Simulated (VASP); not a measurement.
Wanted: the native input for a VASP 6.6.1 run.

```
Task                   : relaxation of cell and atoms
Functional             : PBE
Potentials or basis    : VASP PAW PBE potentials, release 64 (Mg, Ti_sv, Cu)
Cutoff                 : 600 eV
k mesh                 : 3 × 3 × 3
Occupations            : gaussian, width 0.2 eV
Spin                   : no spin polarisation
Dipole correction      : no
Further INCAR settings : ALGO = Normal; EDIFF = 1e-07; IBRION = 2; EDIFFG = -0.08; NSW = 36; ISIF = 3
```

The structure of Mg3TiCu4 lies in POSCAR:

```
Mg3TiCu4
1.0
    5.0156011900      0.0000000000      0.0000000000
    0.0000000000      5.0156011900      0.0000000000
    0.0000000000      0.0000000000      5.0156011900
Mg Ti Cu
3 1 4
Direct
    0.5000000000      0.0000000000      0.0000000000
    0.0000000000      0.5000000000      0.0000000000
    0.0000000000      0.0000000000      0.5000000000
    0.0000000000      0.0000000000      0.0000000000
    0.0000000000      0.5000000000      0.5000000000
    0.5000000000      0.0000000000      0.5000000000
    0.5000000000      0.5000000000      0.0000000000
    0.5000000000      0.5000000000      0.5000000000
```

The cell was generated, and may not be a known phase.

The input as run:

INCAR

```
SYSTEM = Mg3TiCu4
  PREC = Accurate
  ENCUT = 600
  EDIFF = 1E-7
  ISMEAR = 0
  SIGMA = 0.2
  LREAL = .False.
  LASPH = .True.
  NELM = 120
  ALGO = Normal
  ISIF = 3
  LWAVE = .False.
  LCHARG = .False.
  GGA = PE
  IBRION = 2
  NSW = 36
  EDIFFG = -0.08
  GGA_COMPAT = .False.
  NELMIN = 4
```

KPOINTS

```
regular mesh
0
Gamma
  3 3 3
  0 0 0
```

Potentials or basis: VASP PAW PBE potentials, release 64 (Mg, Ti_sv, Cu).

Run with:

```console
$ cat potpaw_PBE.64/Mg/POTCAR potpaw_PBE.64/Ti_sv/POTCAR potpaw_PBE.64/Cu/POTCAR > POTCAR
$ mpirun -np 1 vasp_std > vasp.out
```

It gave:

```json
{
 "Relaxed volume": "17.94 Å³/atom",
 "Relaxed cell": "a = 5.236 Å, b = 5.236 Å, c = 5.236 Å, α = 90.00°, β = 90.00°, γ = 90.00°",
 "Space group after relaxing (to 0.1 Å)": "Pm-3m (No. 221)",
 "Energy gained by relaxing": "59.0 meV/atom",
 "Ionic steps": "2",
 "Pressure after relaxing": "0.4 GPa",
 "Band gap on the k mesh": "zero (bands 31 and 32 overlap by 0.42 eV)"
}
```

Caveat: the k points lie up to 0.40 Å⁻¹ apart in the final cell.

It took 2.7 min on 1 thread of Intel Xeon 8481C, with other jobs on the host, peak memory 0.25 GiB.
